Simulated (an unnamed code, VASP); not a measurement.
# Sr3CuOs: VASP beside the unnamed code

File INCAR:

```
PREC     = Accurate       # precision mode
ENCUT    = 600            # plane-wave cutoff, eV
EDIFF    = 1E-6           # SCF threshold, eV
ISMEAR   = 0              # smearing method
SIGMA    = 0.1            # smearing width, eV
LREAL    = False          # projectors in reciprocal space
LASPH    = True           # aspherical terms in the spheres
NELM     = 60             # most SCF steps
ALGO     = Normal         # electronic algorithm
ISIF     = 3              # what is computed and relaxed
LWAVE    = False          # write WAVECAR
LCHARG   = False          # write CHGCAR
GGA      = PE             # functional
IBRION   = 2              # ionic algorithm
NSW      = 90             # ionic steps
EDIFFG   = -0.04          # ionic threshold
```

File KPOINTS:

```
regular mesh
0
Gamma
  4 4 4
```

Contents of POSCAR:

```
Sr3CuOs
1.0
    4.9670976800      0.0000000000      0.0000000000
    0.0000000000      4.9670976800      0.0000000000
    0.0000000000      0.0000000000      4.9670976800
Sr Cu Os
3 1 1
Direct
    0.5000000000      0.0000000000      0.0000000000
    0.0000000000      0.5000000000      0.0000000000
    0.0000000000      0.0000000000      0.5000000000
    0.0000000000      0.0000000000      0.0000000000
    0.5000000000      0.5000000000      0.5000000000
```

Input for the unnamed code:

```yaml
crystal:
  lattice:
    - [4.96709768, 0.0, 0.0]
    - [0.0, 4.96709768, 0.0]
    - [0.0, 0.0, 4.96709768]
  atoms:
    - { symbol: Sr, position: [0.5, 0.0, 0.0] }
    - { symbol: Sr, position: [0.0, 0.5, 0.0] }
    - { symbol: Sr, position: [0.0, 0.0, 0.5] }
    - { symbol: Cu, position: [0.0, 0.0, 0.0] }
    - { symbol: Os, position: [0.5, 0.5, 0.5] }
basis:
  ecutwfc: 420
kpoints:
  mp_grid: { grid: [4, 4, 4] }
hamiltonian:
  xc: pbe
scf:
  occupations: { method: gaussian, width: 0.1 }
  lower_state_search: "off"
output:
  forces: true
  stress: true
  eigenvalues: true
relax:
  adjacent_minimum: "off"
  f_tol: 0.04
  max_steps: 70
  cell: { stress_tol: 0.4 }
```

Alike in both runs: task relaxation of cell and atoms; functional PBE; k mesh 4 × 4 × 4; occupations gaussian, width 0.1 eV; no spin polarisation.

```csv
,VASP,unnamed code
version,VASP 6.6.1,unnamed code
potentials or method,"VASP PAW PBE potentials, release 64 (Sr_sv, Cu, Os), cutoff 600 eV","scalar-relativistic, plane waves, PAW"
valence electrons in the cell,49,65
```

The unnamed code gave:

```
gap on the k mesh at the Fermi level, each at its own relaxed structure (eV) : none
relaxed volume (Å³/atom)                                                     : 33.59
relaxed length of the cell vector where the two differ most in proportion (Å)              : 5.517
```

Question: What did VASP give for the same quantities?

Answer: gap on the k mesh at the Fermi level, each at its own relaxed structure (eV): none; relaxed volume (Å³/atom): 34.32; relaxed length of the cell vector where the two differ most in proportion (Å): 5.557.

A gap of «none» marks a metal or a gap that the smearing closes. VASP's potentials hold 49 valence electrons a cell and the unnamed code's 65, so a difference there can come from the potentials and not from the codes.

Spin-orbit coupling is off throughout. Noted on VASP's run: the volume moved by over 15 %.

How long it took:

|  | VASP | unnamed code |
| --- | --- | --- |
| wall time | not given | 36 s |
| run on | 1 core | 1 thread |
| processor | Intel Xeon 8259CL | Arm Neoverse N1 |
| launch command | `mpirun -np 1 vasp_std > vasp.out` | `dft run input.yaml --threads 1 --pin off --max-ram 2048MiB --backend cpu --events-out ev --progress --plain --runs-dir out` |

Each run was timed once on a host shared with other jobs, which can slow it. The unnamed code's time covers its whole relaxation, of 5 steps. The unnamed code was a development build.
